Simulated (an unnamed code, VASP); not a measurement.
## Two plane-wave programs on Sr2Y

File POSCAR:

```
Sr2Y
1.0
    0.0000000000      4.5255871631      4.5255871631
    4.5255871631      0.0000000000      4.5255871631
    4.5255871631      4.5255871631      0.0000000000
Sr Y
4 2
Direct
    0.6250000000      0.6250000000      0.6250000000
    0.1250000000      0.6250000000      0.6250000000
    0.6250000000      0.6250000000      0.1250000000
    0.6250000000      0.1250000000      0.6250000000
    0.0000000000      0.0000000000      0.0000000000
    0.2500000000      0.2500000000      0.2500000000
```

INCAR.step1

```
ALGO     = Normal         # electronic algorithm
EDIFF    = 1E-4           # SCF threshold, eV
ENCUT    = 600            # plane-wave cutoff, eV
GGA      = PE             # functional
ISMEAR   = 0              # smearing method
LASPH    = T              # aspherical terms in the spheres
LCHARG   = F              # write CHGCAR
LREAL    = F              # projectors in reciprocal space
LWAVE    = T              # write WAVECAR
NELM     = 100            # most SCF steps
PREC     = Accurate       # precision mode
SIGMA    = 0.1            # smearing width, eV
```

File INCAR.step2:

```
ALGO     = Normal         # electronic algorithm
EDIFF    = 1E-7           # SCF threshold, eV
EDIFFG   = -0.04          # ionic threshold
ENCUT    = 600            # plane-wave cutoff, eV
IBRION   = 2              # ionic algorithm
ISIF     = 3              # what is computed and relaxed
ISMEAR   = 0              # smearing method
ISTART   = 1            
LASPH    = T              # aspherical terms in the spheres
LCHARG   = F              # write CHGCAR
LMIXTAU  = T            
LREAL    = F              # projectors in reciprocal space
LWAVE    = F              # write WAVECAR
METAGGA  = R2SCAN         # meta-GGA
NELM     = 100            # most SCF steps
NSW      = 90             # ionic steps
PREC     = Accurate       # precision mode
SIGMA    = 0.1            # smearing width, eV
```

The input KPOINTS:

```
k-points
0
Gamma
  4 4 4
```

Input for the unnamed code:

```yaml
crystal:
  lattice:
    - [0.0, 4.5255871631, 4.5255871631]
    - [4.5255871631, 0.0, 4.5255871631]
    - [4.5255871631, 4.5255871631, 0.0]
  atoms:
    - { symbol: Sr, position: [0.625, 0.625, 0.625] }
    - { symbol: Sr, position: [0.125, 0.625, 0.625] }
    - { symbol: Sr, position: [0.625, 0.625, 0.125] }
    - { symbol: Sr, position: [0.625, 0.125, 0.625] }
    - { symbol: "Y", position: [0.0, 0.0, 0.0] }
    - { symbol: "Y", position: [0.25, 0.25, 0.25] }
basis:
  ecutwfc: 500
kpoints:
  mp_grid: { grid: [4, 4, 4] }
hamiltonian:
  xc: r2scan
scf:
  occupations: { method: gaussian, width: 0.1 }
  lower_state_search: "off"
output:
  forces: true
  stress: true
  eigenvalues: true
relax:
  adjacent_minimum: "off"
  f_tol: 0.04
  max_steps: 70
  cell: { stress_tol: 0.4 }
```

Alike in both runs: task relaxation of cell and atoms; functional r2SCAN; k mesh 4 × 4 × 4; occupations gaussian, width 0.1 eV; no spin polarisation.

```csv
,VASP,unnamed code
version,VASP 6.6.1,unnamed code
potentials or method,"VASP PAW PBE potentials, release 64 (Sr_sv, Y_sv)","scalar-relativistic, plane waves, PAW"
plane-wave cutoff (eV),600,500
valence electrons in the cell,62,62
```

VASP gave:

```
gap on the k mesh at the Fermi level, each at its own relaxed structure (eV)  : none
relaxed volume (Å³/atom)                                                      : 46.49
relaxed length of the cell vector where the two differ most in proportion (Å) : 7.334
```

Task: Estimate the unnamed code's values.

Result: gap on the k mesh at the Fermi level, each at its own relaxed structure (eV): none; relaxed volume (Å³/atom): 46.48; relaxed length of the cell vector where the two differ most in proportion (Å): 7.334.

VASP's potentials were made for PBE, not for r2SCAN. A gap of «none» marks a metal or a gap that the smearing closes.

Noted on VASP's run: the volume moved by over 15 %.

Time and hardware:

|  | unnamed code | VASP |
| --- | --- | --- |
| wall time | 82 s | not given |
| run on | 1 thread | 1 core |
| processor | Arm Neoverse V1 | virtual AMD Turin |
| launch command | `dft run input.yaml --threads 1 --pin off --max-ram 2560MiB --backend cpu --events-out ev --progress --plain --runs-dir out` | `mpirun -np 1 vasp_std > vasp.out` |

Each run was timed once on a host shared with other jobs, which can slow it. The unnamed code's time covers its whole relaxation, of 6 steps. The unnamed code was a development build. These times show the scale of the cost.
